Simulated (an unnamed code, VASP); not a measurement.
**Ga4Sb3As in VASP and in the unnamed code**

The input POSCAR:

```
Ga4Sb3As
1.0
    2.0883493641      1.2057090675     13.6058327007
   -2.0883493641      1.2057090675     13.6058327007
    0.0000000000     -2.4114181350     13.6058327007
As Sb Ga
1 3 4
Direct
   -0.0001346480     -0.0001346480     -0.0001346480
    0.7478703110      0.7478703110      0.7478703110
    0.5000314141      0.5000314141      0.5000314141
    0.2521989967      0.2521989967      0.2521989967
    0.6840032581      0.6840032581      0.6840032581
    0.4364608709      0.4364608709      0.4364608709
    0.1886981548      0.1886981548      0.1886981548
    0.9408716424      0.9408716424      0.9408716424
```

Contents of INCAR.step1:

```
SYSTEM = Ga4Sb3As
PREC = Accurate ; ENCUT = 630
ISMEAR = -1 ; SIGMA = 0.02
LREAL = .FALSE. ; LASPH = .TRUE.
NELM = 120 ; NBANDS = 46
GGA = PE ; ALGO = Normal
EDIFF = 1E-5 ; LWAVE = .TRUE.
LCHARG = .FALSE. ; GGA_COMPAT = .FALSE.
KPAR = 8
```

Contents of INCAR.step2:

```
SYSTEM = Ga4Sb3As
PREC = Accurate ; ENCUT = 630
EDIFF = 1E-6 ; ISMEAR = -1
SIGMA = 0.02 ; LREAL = .FALSE.
LASPH = .TRUE. ; NELM = 120
ALGO = Normal ; ISIF = 2
LWAVE = .FALSE. ; LCHARG = .FALSE.
METAGGA = R2SCAN ; LMIXTAU = .TRUE.
NBANDS = 46 ; ISTART = 1
GGA_COMPAT = .FALSE. ; KPAR = 8
```

KPOINTS

```
Automatic mesh
0
G
  6 6 6
  0 0 0
```

Input for the unnamed code:

```yaml
crystal:
  lattice:
    - [2.0883493641, 1.2057090675, 13.6058327007]
    - [-2.0883493641, 1.2057090675, 13.6058327007]
    - [0.0, -2.411418135, 13.6058327007]
  atoms:
    - { symbol: As, position: [-0.000134648, -0.000134648, -0.000134648] }
    - { symbol: Sb, position: [0.747870311, 0.747870311, 0.747870311] }
    - { symbol: Sb, position: [0.5000314141, 0.5000314141, 0.5000314141] }
    - { symbol: Sb, position: [0.2521989967, 0.2521989967, 0.2521989967] }
    - { symbol: Ga, position: [0.6840032581, 0.6840032581, 0.6840032581] }
    - { symbol: Ga, position: [0.4364608709, 0.4364608709, 0.4364608709] }
    - { symbol: Ga, position: [0.1886981548, 0.1886981548, 0.1886981548] }
    - { symbol: Ga, position: [0.9408716424, 0.9408716424, 0.9408716424] }
kpoints:
  mp_grid: { grid: [6, 6, 6] }
hamiltonian:
  xc: r2scan
scf:
  occupations: { method: fermi_dirac, width: 0.02 }
  n_extra_bands: 6
output:
  forces: true
  stress: true
  eigenvalues: true
```

Alike in both runs: task single point; functional r2SCAN; k mesh 6 × 6 × 6; occupations fermi-dirac, width 0.02 eV; no spin polarisation.

|  | VASP | unnamed code |
| --- | --- | --- |
| version | VASP 6.6.1 | unnamed code |
| potentials or method | VASP PAW PBE potentials, release 64 (As, Sb, Ga_d) | plane waves, PAW |
| plane-wave cutoff (eV) | 630 | 500 |
| valence electrons in the cell | 72 | 112 |

VASP gave:

```
pressure (GPa)                     : 4.1
rms of the force components (eV/Å) : 0.032
```

Problem. What did the unnamed code give for the same quantities?

Solution. Pressure (GPa): 4.0; rms of the force components (eV/Å): 0.031.

VASP's potentials were made for PBE, not for r2SCAN. Atom by atom the forces differ by 0.003 eV/Å (rms over components). The functional is the same, so the differences come from potentials, cutoffs and numerics. VASP's potentials hold 72 valence electrons a cell and the unnamed code's 112, so a difference there can come from the potentials and not from the codes.

Spin-orbit coupling is off throughout.

Cost of the runs:

- unnamed code: 47 s of wall time on 2 threads of an Arm Neoverse V1, started by `dft run input.yaml --threads 2 --pin off --max-ram 3686MiB --backend cpu --events-out ev --progress --plain --runs-dir out`.

Each time is that of a single run on a shared host, so it is rough. A run may also have computed things that aren't shown. The unnamed code was a development build. These times show the scale of the cost.
